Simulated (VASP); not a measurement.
# ZnCu2SnS4 (I-4) in VASP: further runs

ZnCu2SnS4 is run at these levels: r2SCAN, PBE; tasks: single point.

Program: VASP 6.6.1. These are calculated values, not measurements. Logs are shortened: lines on timing, memory, paths and dates and some standing lists are left out, and cuts for length are marked.

## (1) The cell of the first run

The structure is tetragonal, space group I-4 (No. 82). The conventional cell has a = 5.468 Å, b = 5.468 Å, c = 10.930 Å, α = 90.00°, β = 90.00°, γ = 90.00°. Within 3.1 Å of Cu (site symmetry -4) lie 4 S at 2.33 Å. Within 3.1 Å of Cu (site symmetry -4) lie 4 S at 2.32 Å. Zn (site symmetry -4) has 4 S at 2.36 Å within 3.1 Å. Sn (site symmetry -4) has 4 S at 2.46 Å within 3.3 Å. Within 3.1 Å of S (site symmetry 1) lie 2 Cu at 2.32 to 2.33 Å and 1 Zn at 2.36 Å and 1 Sn at 2.46 Å.

## (2) Single point, r2SCAN (20.42 Å³/atom)

POSCAR

```
ZnCu2SnS4
1.0
   -2.7337864632      2.7337864632      5.4648707552
    2.7337864632     -2.7337864632      5.4648707552
    2.7337864632      2.7337864632     -5.4648707552
Cu Zn Sn S
2 1 1 4
Direct
    0.0000000000      0.0000000000      0.0000000000
    0.7500000000      0.2500000000      0.5000000000
    0.2500000000      0.7500000000      0.5000000000
    0.5000000000      0.5000000000      0.0000000000
    0.1065752453      0.6286969754      0.9935355563
    0.3713030246      0.3648385809      0.4778782699
    0.6351614191      0.1130396890      0.0064644437
    0.8869603110      0.8934247547      0.5221217301
```

INCAR.step1

```
SYSTEM = ZnCu2SnS4
PREC     = Accurate       ! precision mode
ENCUT    = 520            ! plane-wave cutoff, eV
ISMEAR   = 0              ! smearing method
SIGMA    = 0.01           ! smearing width, eV
LREAL    = .False.        ! projectors in reciprocal space
LASPH    = .True.         ! aspherical terms in the spheres
NELM     = 80             ! most SCF steps
NBANDS   = 46             ! bands
GGA      = PE             ! functional
ALGO     = Normal         ! electronic algorithm
EDIFF    = 1E-4           ! SCF threshold, eV
LWAVE    = .True.         ! write WAVECAR
LCHARG   = .False.        ! write CHGCAR
```

INCAR.step2

```
SYSTEM = ZnCu2SnS4
PREC     = Accurate       ! precision mode
ENCUT    = 520            ! plane-wave cutoff, eV
EDIFF    = 1E-7           ! SCF threshold, eV
ISMEAR   = 0              ! smearing method
SIGMA    = 0.01           ! smearing width, eV
LREAL    = .False.        ! projectors in reciprocal space
LASPH    = .True.         ! aspherical terms in the spheres
NELM     = 80             ! most SCF steps
ALGO     = Normal         ! electronic algorithm
ISIF     = 2              ! what is computed and relaxed
LWAVE    = .False.        ! write WAVECAR
LCHARG   = .False.        ! write CHGCAR
METAGGA  = R2SCAN         ! meta-GGA
LMIXTAU  = .True.       
NBANDS   = 46             ! bands
ISTART   = 1
```

KPOINTS

```
regular mesh
0
Gamma
  6 6 6
  0 0 0
```

Potentials or basis: VASP PAW PBE potentials, release 64 (Cu, Zn, Sn_d, S).

Command:

```console
$ cat potpaw_PBE.64/Cu/POTCAR potpaw_PBE.64/Zn/POTCAR potpaw_PBE.64/Sn_d/POTCAR potpaw_PBE.64/S/POTCAR > POTCAR
$ cp INCAR.step1 INCAR
$ mpirun -np 1 vasp_std > vasp.out
$ cp INCAR.step2 INCAR
$ mpirun -np 1 vasp_std > vasp.out
```

OUTCAR:

```text
SYSTEM = ZnCu2SnS4
   PREC = Accurate
   ENCUT = 520
   EDIFF = 1E-7
   ISMEAR = 0
   LREAL = .False.
   LASPH = .True.
   NELM = 80
   ISIF = 2
   METAGGA = R2SCAN
   ISTART = 1

 ion  position               nearest neighbor table
   1  0.000  0.000  0.000-   7 2.33   6 2.33   8 2.33   5 2.33
   2  0.750  0.250  0.500-   6 2.32   5 2.32   8 2.32   7 2.32
   3  0.250  0.750  0.500-   8 2.36   5 2.36   7 2.36   6 2.36
   4  0.500  0.500  0.000-   6 2.46   5 2.46   7 2.46   8 2.46
   5  0.107  0.629  0.994-   2 2.32   1 2.33   3 2.36   4 2.46
   6  0.371  0.365  0.478-   2 2.32   1 2.33   3 2.36   4 2.46
   7  0.635  0.113  0.006-   2 2.32   1 2.33   3 2.36   4 2.46
   8  0.887  0.893  0.522-   2 2.32   1 2.33   3 2.36   4 2.46

  LATTYP: Found a body centered tetragonal cell.
 ALAT       =     5.4675729264
 C/A-ratio  =     1.9990115646

  Lattice vectors:

 A1 = (  -2.7337864632,   2.7337864632,   5.4648707552)
 A2 = (   2.7337864632,  -2.7337864632,   5.4648707552)
 A3 = (   2.7337864632,   2.7337864632,  -5.4648707552)

Analysis of symmetry for initial positions (statically):
=====================================================================
 Subroutine PRICEL returns:
 Original cell was already a primitive cell.

 Routine SETGRP: Setting up the symmetry group for a
 body centered tetragonal supercell.

 Subroutine GETGRP returns: Found  4 space group operations
 (whereof  4 operations were pure point group operations)
 out of a pool of 16 trial point group operations.

The static configuration has the point symmetry S_4 .

Analysis of symmetry for dynamics (positions and initial velocities):
=====================================================================
 Subroutine PRICEL returns:
 Original cell was already a primitive cell.

 Routine SETGRP: Setting up the symmetry group for a
 body centered tetragonal supercell.

 Subroutine GETGRP returns: Found  4 space group operations
 (whereof  4 operations were pure point group operations)
 out of a pool of 16 trial point group operations.

The dynamic configuration has the point symmetry S_4 .

 Subroutine INISYM returns: Found  4 space group operations
 (whereof  4 operations are pure point group operations),
 and found     1 'primitive' translations

----------------------------------------------------------------------------------------

                                     Primitive cell

  volume of cell :     163.3688

  direct lattice vectors                    reciprocal lattice vectors
    -2.733786463  2.733786463  5.464870755     0.000000000  0.182896509  0.091493472
     2.733786463 -2.733786463  5.464870755     0.182896509  0.000000000  0.091493472
     2.733786463  2.733786463 -5.464870755     0.182896509  0.182896509  0.000000000

  length of vectors
     6.694175769  6.694175769  6.694175769     0.204504739  0.204504739  0.258654723

  position of ions in fractional coordinates (direct lattice)
     0.000000000  0.000000000  0.000000000
     0.750000000  0.250000000  0.500000000
     0.250000000  0.750000000  0.500000000
     0.500000000  0.500000000  0.000000000
     0.106575245  0.628696975  0.993535556
     0.371303025  0.364838581  0.477878270
     0.635161419  0.113039689  0.006464444
     0.886960311  0.893424755  0.522121730

  ion indices of the primitive-cell ions
   primitive index   ion index
                 1           1
                 2           2
                 3           3
                 4           4
                 5           5
                 6           6
                 7           7
                 8           8

----------------------------------------------------------------------------------------

 KPOINTS: regular mesh

Automatic generation of k-mesh.
 Grid dimensions read from file:
 generate k-points for:    6    6    6

 Generating k-lattice:

  Cartesian coordinates                     Fractional coordinates (reciprocal lattice)
     0.000000000  0.030482751  0.015248912     0.166666667 -0.000000000  0.000000000
[... 46 lines left out ...]
 non-spin polarized calculation
 Gauss-broadening in eV      SIGMA  =   0.01
  energy-cutoff  :      520.00
  volume of cell :      163.37
 maximum number of plane-waves:      4432
 NGX is ok and might be reduce to    50

 number of electron      72.0000033 magnetization

 Free energy of the ion-electron system (eV)
  ---------------------------------------------------
  ext. energy  EPLUGINS =         0.00000000
  ---------------------------------------------------
  free energy    TOTEN  =       -91.91807852 eV

  energy without entropy =      -91.91807852  energy(sigma->0) =      -91.91807852

 E-fermi :   4.6236     XC(G=0): -10.3271

 val. band max:        4.5541192244   @ k =   0.0000   0.0000   0.0000
 cond. band min:       4.9354729288   @ k =   0.0000   0.0000   0.0000
 fundamental gap:      0.3813537044
 Fermi energy:         4.6235853837

 k-point     1 :       0.0000    0.0000    0.0000
  band No.  band energies     occupation
      1     -18.4886      2.00000
      2     -18.4842      2.00000
      3     -18.4842      2.00000
      4     -18.3960      2.00000
      5     -18.3902      2.00000
      6     -10.5187      2.00000
[... 38 lines left out ...]
     45      10.1421      0.00000
     46      10.5808      0.00000

 k-point     2 :       0.1667    0.0000   -0.0000
  band No.  band energies     occupation
      1     -18.4888      2.00000
      2     -18.4843      2.00000
      3     -18.4842      2.00000
      4     -18.3959      2.00000
      5     -18.3901      2.00000
      6     -10.4265      2.00000
[... 38 lines left out ...]
     45      10.2537      0.00000
     46      10.5543      0.00000

 k-point     3 :       0.3333    0.0000   -0.0000
  band No.  band energies     occupation
      1     -18.4890      2.00000
      2     -18.4846      2.00000
      3     -18.4842      2.00000
      4     -18.3956      2.00000
      5     -18.3900      2.00000
      6     -10.1761      2.00000
[... 1018 lines left out ...]
     45      10.8868      0.00000
     46      11.0974      0.00000

 k-point    24 :      -0.1667    0.3333    0.1667
  band No.  band energies     occupation
      1     -18.4891      2.00000
      2     -18.4847      2.00000
      3     -18.4842      2.00000
      4     -18.3955      2.00000
      5     -18.3899      2.00000
      6      -9.9551      2.00000
[... 38 lines left out ...]
     45      10.7457      0.00000
     46      11.0907      0.00000

 [... further k-points ...]

------------------------ aborting loop because EDIFF is reached ----------------------------------------

  FORCE on cell =-STRESS in cart. coord.  units (eV):
  Direction    XX          YY          ZZ          XY          YZ          ZX
  --------------------------------------------------------------------------------------
  -------------------------------------------------------------------------------------
  Total       -2.2642868     -2.2642868     -2.2648423     -0.0000114      0.0000000      0.0000000
  in kB      -22.2061338    -22.2061338    -22.2115817     -0.0001115      0.0000000      0.0000000
  external PRESSURE =     -22.2079497 kB  Pullay stress =       0.0000000 kB

 VOLUME and BASIS-vectors are now :
 -----------------------------------------------------------------------------
  energy-cutoff  :      520.00
  volume of cell :      163.37
      direct lattice vectors                 reciprocal lattice vectors
    -2.733786463  2.733786463  5.464870755     0.000000000  0.182896509  0.091493472
     2.733786463 -2.733786463  5.464870755     0.182896509  0.000000000  0.091493472
     2.733786463  2.733786463 -5.464870755     0.182896509  0.182896509  0.000000000

 POSITION                                       TOTAL-FORCE (eV/Angst)
 -----------------------------------------------------------------------------------
      0.00000      0.00000      0.00000         0.000000      0.000000      0.000000
     -0.00000      2.73379      2.73244         0.000000      0.000000      0.000000
      2.73379     -0.00000      2.73244         0.000000      0.000000      0.000000
      0.00000      0.00000      5.46487         0.000000      0.000000      0.000000
      4.14348      1.28874     -1.41138        -0.046793      0.064898      0.044954
      1.28874      1.32409      1.41138         0.064898      0.046793     -0.044954
     -1.40970      1.44504      4.05350         0.046793     -0.064898      0.044954
      1.44504      1.40970      6.87625        -0.064898     -0.046793     -0.044954
 -----------------------------------------------------------------------------------
    total drift:                                0.000399      0.000402     -0.000293

  FREE ENERGIE OF THE ION-ELECTRON SYSTEM (eV)
  ---------------------------------------------------
  free  energy   TOTEN  =       -91.9180785208 eV

  energy  without entropy=      -91.9180785208  energy(sigma->0) =      -91.91807852
```

Run time: 37 min. Hardware: 1 thread of Intel Xeon 8259CL, shared host; peak memory 0.56 GiB.

What came out:

- Free energy: -91.9181 eV
- Pressure: -2.2 GPa
- Largest force: 0.092 eV/Å
- Band gap on the k mesh: 0.38 eV

Forces on the atoms (eV/Å):
```
Cu   0.000  0.000  0.000
Cu   0.000  0.000  0.000
Zn   0.000  0.000  0.000
Sn   0.000  0.000  0.000
S   -0.047  0.065  0.045
S    0.065  0.047 -0.045
S    0.047 -0.065  0.045
S   -0.065 -0.047 -0.045
```

Caveat: semilocal functionals underestimate gaps, and a narrow one can read as zero; the PAW data sets were made with another functional, which shifts forces and pressure a little; spin-orbit coupling is left out, which moves the levels of the heavy elements.

## (3) Single point, PBE

INCAR

```
ALGO     = Normal         # electronic algorithm
EDIFF    = 1E-6           # SCF threshold, eV
ENCUT    = 520            # plane-wave cutoff, eV
GGA      = PE             # functional
ISIF     = 2              # what is computed and relaxed
ISMEAR   = 0              # smearing method
LASPH    = True           # aspherical terms in the spheres
LCHARG   = False          # write CHGCAR
LREAL    = False          # projectors in reciprocal space
LWAVE    = False          # write WAVECAR
NBANDS   = 46             # bands
NELM     = 80             # most SCF steps
PREC     = Accurate       # precision mode
SIGMA    = 0.01           # smearing width, eV
```

KPOINTS

```
k-points
0
Gamma
  6 6 6
```

POSCAR

```
ZnCu2SnS4
1.0
   -2.7342380808      2.7342380808      5.4676678286
    2.7342380808     -2.7342380808      5.4676678286
    2.7342380808      2.7342380808     -5.4676678286
Cu Zn Sn S
2 1 1 4
Direct
    0.0000000000      0.0000000000      0.0000000000
    0.7500000000      0.2500000000      0.5000000000
    0.2500000000      0.7500000000      0.5000000000
    0.5000000000      0.5000000000      0.0000000000
    0.1042747315      0.6288744171      0.9919145733
    0.3711255829      0.3630401563      0.4754003144
    0.6369598437      0.1123601582      0.0080854267
    0.8876398418      0.8957252685      0.5245996856
```

Potentials or basis: VASP PAW PBE potentials, release 64 (Cu, Zn, Sn_d, S).

Command:

```console
$ cat potpaw_PBE.64/Cu/POTCAR potpaw_PBE.64/Zn/POTCAR potpaw_PBE.64/Sn_d/POTCAR potpaw_PBE.64/S/POTCAR > POTCAR
$ mpirun -np 1 vasp_std > vasp.out
```

Wall time 5.5 min (1 thread of Intel Xeon Platinum 8488C (Sapphire Rapids), shared host); peak memory 0.52 GiB.

Results (log left out):

```
Free energy            : -32.5979 eV
Pressure               : 0.1 GPa
Largest force          : 0.039 eV/Å
Band gap on the k mesh : 0.07 eV
```

Forces in eV/Å, atoms in the order of the input:
```
Cu   0.000  0.000  0.000
Cu   0.000  0.000  0.000
Zn   0.000  0.000  0.000
Sn   0.000  0.000  0.000
S   -0.014  0.033  0.016
S    0.033  0.014 -0.016
S    0.014 -0.033  0.016
S   -0.033 -0.014 -0.016
```

Levels at points of the mesh, in eV from the valence-band top:
| k point | band 32 | band 33 | band 34 | band 35 | band 36 | band 37 | band 38 | band 39 | band 40 | band 41 |
| --- | --- | --- | --- | --- | --- | --- | --- | --- | --- | --- |
| (0.00, 0.00, 0.00) | -1.59 | -1.42 | -0.06 | -0.06 | 0.00 | 0.07 | 1.97 | 2.68 | 3.64 | 3.64 |
| (0.50, 0.00, 0.00) | -1.27 | -1.15 | -1.09 | -0.99 | -0.49 | 1.44 | 3.04 | 3.23 | 4.02 | 4.10 |
| (0.50, 0.50, 0.00) | -1.24 | -0.80 | -0.70 | -0.50 | -0.39 | 0.49 | 2.23 | 3.06 | 3.98 | 4.21 |
| (0.50, 0.50, 0.50) | -1.11 | -1.11 | -1.11 | -0.84 | -0.84 | 1.16 | 2.01 | 2.01 | 2.31 | 3.17 |

Caveat: semilocal functionals underestimate gaps, and a narrow one can read as zero; spin-orbit coupling is left out, which moves the levels of the heavy elements.

## (4) Single point, PBE (21.05 Å³/atom)

This run uses another cell than the first one, of 21.05 Å³/atom.

INCAR

```
SYSTEM = ZnCu2SnS4
ALGO = Normal
EDIFF = 1E-6
ENCUT = 520
GGA = PE
ISIF = 2
ISMEAR = 0
LASPH = .True.
LCHARG = .False.
LREAL = .False.
LWAVE = .False.
NBANDS = 46
NELM = 100
PREC = Accurate
SIGMA = 0.01
```

KPOINTS

```
k-points
0
Gamma
  6 6 6
  0 0 0
```

POSCAR: that of step 3 with these lines changed.

```diff
@@ -2,5 +2,5 @@
 1.0
-   -2.7342380808      2.7342380808      5.4676678286
-    2.7342380808     -2.7342380808      5.4676678286
-    2.7342380808      2.7342380808     -5.4676678286
+   -2.7613115056      2.7613115056      5.5218066746
+    2.7613115056     -2.7613115056      5.5218066746
+    2.7613115056      2.7613115056     -5.5218066746
 Cu Zn Sn S
```

Command:

```console
$ cat potpaw_PBE.64/Cu/POTCAR potpaw_PBE.64/Zn/POTCAR potpaw_PBE.64/Sn_d/POTCAR potpaw_PBE.64/S/POTCAR > POTCAR
$ mpirun -np 1 vasp_std > vasp.out
```

Wall time 5.8 min (1 thread of Intel Xeon Platinum 8488C (Sapphire Rapids), shared host); peak memory 0.52 GiB.

It converged, with:

```
Free energy            : -32.5707 eV
Pressure               : -1.8 GPa
Largest force          : 0.084 eV/Å
Band gap on the k mesh : 0.02 eV
```

Forces in eV/Å, atoms in the order of the input:
```
Cu   0.000  0.000  0.000
Cu   0.000  0.000  0.000
Zn   0.000  0.000  0.000
Sn   0.000  0.000  0.000
S   -0.040  0.062  0.040
S    0.062  0.040 -0.040
S    0.040 -0.062  0.040
S   -0.062 -0.040 -0.040
```

Levels at points of the mesh, in eV from the valence-band top:
| k point | band 33 | band 34 | band 35 | band 36 | band 37 | band 38 | band 39 | band 40 |
| --- | --- | --- | --- | --- | --- | --- | --- | --- |
| (0.00, 0.00, 0.00) | -1.33 | -0.04 | -0.04 | 0.00 | 0.02 | 2.02 | 2.64 | 3.62 |
| (0.50, 0.00, 0.00) | -1.08 | -1.01 | -0.91 | -0.44 | 1.35 | 3.03 | 3.20 | 3.97 |
| (0.50, 0.50, 0.00) | -0.74 | -0.65 | -0.45 | -0.34 | 0.43 | 2.20 | 3.03 | 3.96 |
| (0.50, 0.50, 0.50) | -1.03 | -1.03 | -0.76 | -0.76 | 1.10 | 2.06 | 2.06 | 2.33 |

Caveat: semilocal functionals underestimate gaps, and a narrow one can read as zero; spin-orbit coupling is left out, which moves the levels of the heavy elements.

## (5) Single point, PBE (21.66 Å³/atom)

This run uses another cell than the first one, of 21.66 Å³/atom.

INCAR

```
SYSTEM = ZnCu2SnS4
PREC = Accurate
ENCUT = 520
EDIFF = 1E-7
ISMEAR = 0
SIGMA = 0.01
LREAL = .False.
LASPH = .True.
NELM = 100
ALGO = Normal
ISIF = 2
LWAVE = .False.
LCHARG = .False.
GGA = PE
NBANDS = 46
```

KPOINTS

```
regular mesh
0
Gamma
  6 6 6
  0 0 0
```

POSCAR: that of step 4 with these lines changed.

```diff
@@ -2,5 +2,5 @@
 1.0
-   -2.7613115056      2.7613115056      5.5218066746
-    2.7613115056     -2.7613115056      5.5218066746
-    2.7613115056      2.7613115056     -5.5218066746
+   -2.7878642067      2.7878642067      5.5749042268
+    2.7878642067     -2.7878642067      5.5749042268
+    2.7878642067      2.7878642067     -5.5749042268
 Cu Zn Sn S
```

Command:

```console
$ cat potpaw_PBE.64/Cu/POTCAR potpaw_PBE.64/Zn/POTCAR potpaw_PBE.64/Sn_d/POTCAR potpaw_PBE.64/S/POTCAR > POTCAR
$ mpirun -np 1 vasp_std > vasp.out
```

Wall time 9.4 min (1 thread of Intel Xeon Platinum 8488C (Sapphire Rapids), shared host); peak memory 0.58 GiB.

Results (log left out):

```yaml
Free_energy: -32.4900 eV
Pressure: -3.5 GPa
Largest_force: 0.126 eV/Å
Band_gap_on_the_k_mesh: 0.06 eV
```

Forces on the atoms (eV/Å):
```
Cu   0.000  0.000  0.000
Cu   0.000  0.000  0.000
Zn   0.000  0.000  0.000
Sn   0.000  0.000  0.000
S   -0.063  0.091  0.061
S    0.091  0.063 -0.061
S    0.063 -0.091  0.061
S   -0.091 -0.063 -0.061
```

Levels at points of the mesh, in eV from the valence-band top:
| k point | band 34 | band 35 | band 36 | band 37 | band 38 | band 39 |
| --- | --- | --- | --- | --- | --- | --- |
| (0.00, 0.00, 0.00) | -0.04 | 0.00 | 0.00 | 0.06 | 2.09 | 2.61 |
| (0.50, 0.00, 0.00) | -0.91 | -0.82 | -0.38 | 1.28 | 3.02 | 3.19 |
| (0.50, 0.50, 0.00) | -0.58 | -0.38 | -0.28 | 0.39 | 2.18 | 3.03 |
| (0.50, 0.50, 0.50) | -0.93 | -0.68 | -0.68 | 1.06 | 2.13 | 2.13 |

Caveat: the cell stands under tension; semilocal functionals underestimate gaps, and a narrow one can read as zero; spin-orbit coupling is left out, which moves the levels of the heavy elements.

## (6) The runs side by side

| level | cell | gap on the mesh (eV) | pressure (GPa) | largest force (eV/Å) |
| --- | --- | --- | --- | --- |
| r2SCAN | a = 6.694 Å, angles 131.8, 131.8, 70.6°, 8 atoms, atomic positions A | 0.38 | -2.2 | 0.09 |
| PBE | a = 6.697 Å, angles 131.8, 131.8, 70.5°, 8 atoms, atomic positions B | 0.07 | 0.1 | 0.04 |
| PBE | a = 6.763 Å, angles 131.8, 131.8, 70.5°, 8 atoms, atomic positions B | 0.02 | -1.8 | 0.08 |
| PBE | a = 6.828 Å, angles 131.8, 131.8, 70.5°, 8 atoms, atomic positions B | 0.06 | -3.5 | 0.13 |

Alike in all rows: task single point; potentials or basis VASP PAW PBE potentials, release 64 (Cu, Zn, Sn_d, S); no spin polarisation; k mesh 6 × 6 × 6; cutoff (eV) 520; smearing gaussian 0.01 eV.

Caveats: semilocal functionals underestimate gaps, and a narrow one can read as zero; spin-orbit coupling is left out, which moves the levels of the heavy elements; the PAW data sets were made with another functional, which shifts forces and pressure a little (at least some runs); the cell stands under tension (at least some runs).

Total energies depend on the potentials used, so only differences within one code and one set of settings carry meaning.
